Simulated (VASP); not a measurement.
**NaLaMnMoO6: single point with BLYP**

The system is NaLaMnMoO6.

```
Na La Mn Mo O
1.0
     5.21932   -2.90176    0.06932
     5.21932    2.90176    0.06932
    -3.16442    0.00000    4.61281
Na La Mn Mo O
1 1 1 1 6
Direct
  0.97022 0.97022 0.49916
  0.74381 0.74381 0.79135
  0.24674 0.24674 0.18552
  0.49900 0.49900 0.00068
  0.32446 0.32446 0.61327
  0.33990 0.83706 0.88630
  0.19571 0.64038 0.14522
  0.64038 0.19571 0.14522
  0.83706 0.33990 0.88630
  0.70272 0.70272 0.34697
```

| Property | Result |
| --- | --- |
| Program | VASP 6.6.1 |
| Task | single point |
| Functional | BLYP |
| Potentials or basis | VASP PAW PBE potentials, release 64 (Na_pv, La, Mn_pv, Mo_sv, O) |
| Cutoff | 520 eV |
| k mesh | 4 × 4 × 4 |
| Occupations | fermi-dirac, width 0.05 eV |
| Spin | collinear spin, ferromagnetic start |
| Starting moments | [0.0, 0.0, 4.0, 1.0, 0.0, 0.0, 0.0, 0.0, 0.0, 0.0] μB |
| Dipole correction | no |
| Further INCAR settings | ALGO = Normal; EDIFF = 1e-07; NBANDS = 56 |

* Pressure: 0.4 GPa
* Largest force: 0.122 eV/Å
* Band gap on the k mesh: 0.69 eV (least direct gap 0.69 eV)
* Net moment: 5.00 μB per cell
* Site moments: Na +0.00; La +0.01; Mn +4.32; Mo +0.16; O +0.02, +0.04, +0.05 (each value once) μB
* Valence electrons inside the program's atomic spheres: Na 6.05; La 8.57; Mn 11.28; Mo 12.20; O 4.98, 5.02, 5.03 (each value once)

Forces in eV/Å, atoms in the order of the input:
```
Na   0.002  0.000 -0.002
La   0.002  0.000  0.001
Mn   0.007  0.000 -0.003
Mo   0.022  0.000 -0.022
O   -0.045  0.000 -0.078
O    0.047  0.027 -0.027
O   -0.064  0.078  0.022
O   -0.064 -0.078  0.022
O    0.047 -0.027 -0.027
O    0.046  0.000  0.113
```

Stress tensor (GPa, compression positive):
```
0.35 0.00 0.04
0.00 0.30 0.00
0.04 0.00 0.41
```

Levels at points of the mesh, in eV from the valence-band top:
Spin up:
| k point | band 40 | band 41 | band 42 | band 43 | band 44 | band 45 | band 46 | band 47 |
| --- | --- | --- | --- | --- | --- | --- | --- | --- |
| (0.00, 0.00, 0.00) | -1.04 | -0.87 | -0.66 | 0.00 | 0.75 | 1.09 | 1.49 | 2.85 |
| (0.50, 0.00, 0.00) | -1.13 | -0.92 | -0.78 | -0.34 | 1.03 | 1.32 | 1.53 | 3.09 |
| (0.50, 0.50, 0.00) | -1.23 | -0.92 | -0.86 | -0.32 | 0.83 | 1.31 | 1.62 | 3.05 |
| (0.00, 0.00, 0.50) | -1.21 | -0.98 | -0.64 | -0.12 | 0.74 | 1.38 | 1.44 | 3.07 |
| (0.50, 0.00, 0.50) | -1.20 | -0.90 | -0.75 | -0.28 | 1.05 | 1.28 | 1.46 | 3.05 |
| (0.50, 0.50, 0.50) | -1.01 | -0.84 | -0.74 | -0.21 | 0.90 | 1.21 | 1.48 | 3.07 |
Spin down:
```
           k point  band 36  band 37  band 38  band 39  band 40  band 41
(0.00, 0.00, 0.00)    -2.27    -2.25    -1.85     0.69     1.21     1.34
(0.50, 0.00, 0.00)    -2.31    -2.19    -1.66     0.97     1.27     1.36
(0.50, 0.50, 0.00)    -1.92    -1.79    -1.40     0.71     1.13     1.51
(0.00, 0.00, 0.50)    -2.24    -1.85    -1.69     0.75     1.21     1.21
(0.50, 0.00, 0.50)    -2.22    -1.85    -1.67     0.98     1.07     1.41
(0.50, 0.50, 0.50)    -1.89    -1.86    -1.61     0.69     1.10     1.46
```

Run time: 24 min on 1 thread of Intel Xeon 8481C, with other jobs on the host, peak memory 0.6 GiB.

Caveat: the PAW data sets were made with another functional, which shifts forces and pressure a little; spin-orbit coupling is left out, which moves the levels of the heavy elements; a cell with one magnetic atom can't hold antiferromagnetic order, which such compounds often take. A k mesh can miss the band edges.
